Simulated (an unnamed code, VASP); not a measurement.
# One calculation of ZrO2, two programs

```
Zr O
1.0
     0.00000    2.53199    2.53199
     2.53199    0.00000    2.53199
     2.53199    2.53199    0.00000
Zr O
1 2
Direct
  0.00000 0.00000 0.00000
  0.25000 0.25000 0.25000
  0.75000 0.75000 0.75000
```

Change from the starting cell: hydrostatic strain -0.5%.

Alike in both runs: task single point; functional PBE; k mesh 8 × 8 × 8; occupations fermi-dirac, width 0.02 eV; no spin polarisation.

|  | VASP | unnamed code |
| --- | --- | --- |
| version | VASP 6.6.1 | unnamed code |
| potentials or method | VASP PAW PBE potentials, release 64 (Zr_sv, O) | plane waves, PAW |
| plane-wave cutoff (eV) | 600 | 420 |
| valence electrons in the cell | 24 | 24 |

The unnamed code gave:

| Quantity | Value |
| --- | --- |
| gap on the k mesh at the Fermi level (eV) | 3.40 |
| pressure (GPa) | 7.7 |

Task: What did VASP give for the same quantities?

Result: gap on the k mesh at the Fermi level (eV): 3.40; pressure (GPa): 7.8.

Cost of the runs:

|  | VASP | unnamed code |
| --- | --- | --- |
| wall time | not given | 2.5 s |
| run on | 1 core | 2 threads |
| processor | Intel Xeon 8259CL | not recorded |
| launch command | `mpirun -np 1 vasp_std > vasp.out` | `dft run input.yaml --threads 2 --pin off --max-ram 2211MiB --backend cpu --events-out ev --progress --plain --runs-dir out` |

Each time is that of a single run on a shared host, so it is rough. A time includes anything else that the run computed. The unnamed code was a development build.
